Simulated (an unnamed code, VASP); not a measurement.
# Two plane-wave programs on LiH

```
CELL_PARAMETERS angstrom
3.25583 0.00000 0.00000
-1.62791 2.81963 0.00000
0.00000 0.00000 4.06844
ATOMIC_POSITIONS crystal
Li 0.33333 0.66667 0.93749
Li 0.66667 0.33333 0.43749
H 0.33333 0.66667 0.43751
H 0.66667 0.33333 0.93751
```

Alike in both runs: task single point; functional HSE06; k mesh 6 × 6 × 4; no spin polarisation.

|  | VASP | unnamed code |
| --- | --- | --- |
| version | VASP 6.6.1 | unnamed code |
| potentials or method | VASP PAW PBE potentials, release 64 (Li_sv, H) | plane waves, PAW |
| plane-wave cutoff (eV) | 520 | 420 |
| occupations | gaussian, width 0.01 eV | fixed |
| valence electrons in the cell | 8 | 8 |

|  | VASP | unnamed code | unnamed code less VASP |
| --- | --- | --- | --- |
| gap on the k mesh at the Fermi level (eV) | 2.73 | 2.74 | +0.003 |

The unnamed code's warnings: stress exchange threshold loose, stress scf threshold loose, structure snapped to symmetry.

Noted on VASP's run: the cutoff is under 1.25 times that of the potentials, so the pressure is a little rough.

Run times:

- unnamed code: 13 s of wall time on 2 threads of an Intel Xeon 6975P-C (Granite Rapids), started by `dft run input.yaml --threads 2 --pin off --max-ram 2211MiB --backend cpu --events-out ev --progress --plain --runs-dir out`.

Each time is that of a single run on a shared host, so it is rough. A run may also have computed things that aren't shown. The unnamed code was a development build.
